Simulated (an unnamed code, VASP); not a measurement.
One calculation of SiO2, two programs

INCAR

```
SYSTEM = SiO2
PREC = Accurate
ENCUT = 520
EDIFF = 1E-6
ISMEAR = 0
SIGMA = 0.05
LREAL = .False.
LASPH = .True.
NELM = 60
ALGO = Normal
ISIF = 2
LWAVE = .False.
LCHARG = .False.
GGA = PE
NBANDS = 25
```

The input KPOINTS:

```
Automatic mesh
0
Gamma
  6 6 10
  0 0 0
```

File POSCAR:

```
SiO2
1.0
    4.3654934766      0.0000000000      0.0000000000
    0.0000000000      4.3654934766      0.0000000000
    0.0000000000      0.0000000000      2.5324227657
Si O
2 4
Direct
    0.5000000000      0.5000000000      0.5000000000
    0.0000000000      0.0000000000      0.0000000000
    0.6930127928      0.6930127928      0.0000000000
    0.1930127928      0.8069872072      0.5000000000
    0.3069872072      0.3069872072      0.0000000000
    0.8069872072      0.1930127928      0.5000000000
```

Input for the unnamed code:

```yaml
crystal:
  lattice:
    - [4.3654934766, 0.0, 0.0]
    - [0.0, 4.3654934766, 0.0]
    - [0.0, 0.0, 2.5324227657]
  atoms:
    - { symbol: Si, position: [0.5, 0.5, 0.5] }
    - { symbol: Si, position: [0.0, 0.0, 0.0] }
    - { symbol: O, position: [0.6930127928, 0.6930127928, 0.0] }
    - { symbol: O, position: [0.1930127928, 0.8069872072, 0.5] }
    - { symbol: O, position: [0.3069872072, 0.3069872072, 0.0] }
    - { symbol: O, position: [0.8069872072, 0.1930127928, 0.5] }
basis:
  ecutwfc: 520.0
kpoints:
  mp_grid: { grid: [6, 6, 10] }
hamiltonian:
  xc: pbe
  pseudopotentials: { kind: paw, paw: { folder: soft_1 } }
scf:
  occupations: { method: gaussian, width: 0.05 }
output:
  forces: true
  stress: true
  eigenvalues: true
  write_density: true
  write_potential: true
  elf: true
  volumetric_format: npy
```

Alike in both runs: task single point; functional PBE; k mesh 6 × 6 × 10; occupations gaussian, width 0.05 eV; no spin polarisation.

|  | VASP | unnamed code |
| --- | --- | --- |
| version | VASP 6.6.1 | unnamed code |
| potentials or method | VASP PAW PBE potentials, release 64 (Si, O) | scalar-relativistic, plane waves, PAW |
| plane-wave cutoff (eV) | 520 | 520 |
| valence electrons in the cell | 32 | 32 |

|  | VASP | unnamed code | unnamed code less VASP |
| --- | --- | --- | --- |
| gap on the k mesh at the Fermi level (eV) | 5.26 | 5.29 | +0.026 |
| least direct gap on the mesh (eV) | 5.26 | 5.29 | +0.026 |
| pressure (GPa) | 6.6 | 6.2 | -0.33 |
| traceless stress, the component that is largest in VASP (GPa) | 30.56 | 29.83 | -0.726 |
| rms of the force components (eV/Å) | 0.300 | 0.321 | +0.0209 |

Atom by atom the forces differ by 0.021 eV/Å (rms over components). With one functional, cell and mesh, what is left measures potentials, basis and numerics.

Time and hardware:

- unnamed code: 6.7 s of wall time on 2 threads of an Arm Neoverse N1, started by `dft run input.yaml --threads 2 --pin off --max-ram 4096MiB --backend cpu --events-out ev --progress --plain --runs-dir out`.

Each time is that of a single run on a host shared with other jobs, which can slow it. A run may also have computed things that aren't shown. The unnamed code was a development build.
